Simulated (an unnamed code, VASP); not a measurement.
## Ni: VASP beside the unnamed code

The input INCAR:

```
ALGO = Normal
EDIFF = 1E-6
ENCUT = 600
GGA_COMPAT = F
ISIF = 2
ISMEAR = 1
LASPH = T
LCHARG = T
LELF = T
LREAL = F
LVHAR = T
LWAVE = F
NBANDS = 11
NELM = 120
PREC = Accurate
SIGMA = 0.3
```

The input KPOINTS:

```
k-points
0
Gamma
  16 16 16
```

Contents of POSCAR:

```
Ni
1.0
    0.0000000000      1.7104399105      1.7104399105
    1.7104399105      0.0000000000      1.7104399105
    1.7104399105      1.7104399105      0.0000000000
Ni
1
Direct
    0.0000000000      0.0000000000      0.0000000000
```

Input for the unnamed code:

```yaml
crystal:
  lattice:
    - [0.0, 1.7104399105, 1.7104399105]
    - [1.7104399105, 0.0, 1.7104399105]
    - [1.7104399105, 1.7104399105, 0.0]
  atoms:
    - { symbol: Ni, position: [0.0, 0.0, 0.0] }
hamiltonian:
  xc: lda
  pseudopotentials:
    kind: paw
    paw:
      Ni: "pseudopotentials/Ni.paw"
basis:
  ecutwfc: 420
  fft_grid_basis: typed
kpoints:
  mp_grid: { grid: [16, 16, 16], shift: [0, 0, 0] }
magnetization:
  spin_polarized: false
scf:
  occupations: { method: methfessel_paxton, width: 0.3 }
  lower_state_search: "off"
output:
  stress: true
```

Alike in both runs: task single point; functional LDA; k mesh 16 × 16 × 16; occupations methfessel-paxton of order 1, width 0.3 eV; no spin polarisation.

|  | VASP | unnamed code |
| --- | --- | --- |
| version | VASP 6.6.1 | unnamed code |
| potentials or method | VASP PAW LDA potentials, release 64 (Ni), cutoff 600 eV | plane waves (420 eV) with PAW, scalar-relativistic |
| valence electrons in the cell | 10 | 18 |

VASP gave:

```
pressure (GPa) : -0.5
```

**Question.** Which values does the unnamed code return?

**Answer.** Pressure (GPa): -0.4.

LDA's correlation is that of Perdew and Zunger in VASP and of Perdew and Wang (1992) in the unnamed code. VASP's potentials hold 10 valence electrons a cell and the unnamed code's 18, so a difference there can come from the potentials and not from the codes.

How long it took:

|  | VASP | unnamed code |
| --- | --- | --- |
| wall time | not given | 0.86 s |
| run on | 1 core | 2 threads |
| processor | Intel Xeon 6975P-C | Arm Neoverse V1 |
| launch command | `mpirun -np 1 vasp_std > vasp.out` | `dft run input.yaml --threads 2 --pin off --max-ram 5120MiB --backend cpu --events-out ev --progress --plain --runs-dir out` |

Each run was timed once on a host shared with other jobs, which can slow it. A run may also have computed things that aren't shown. The unnamed code was a development build. These times show the scale of the cost.
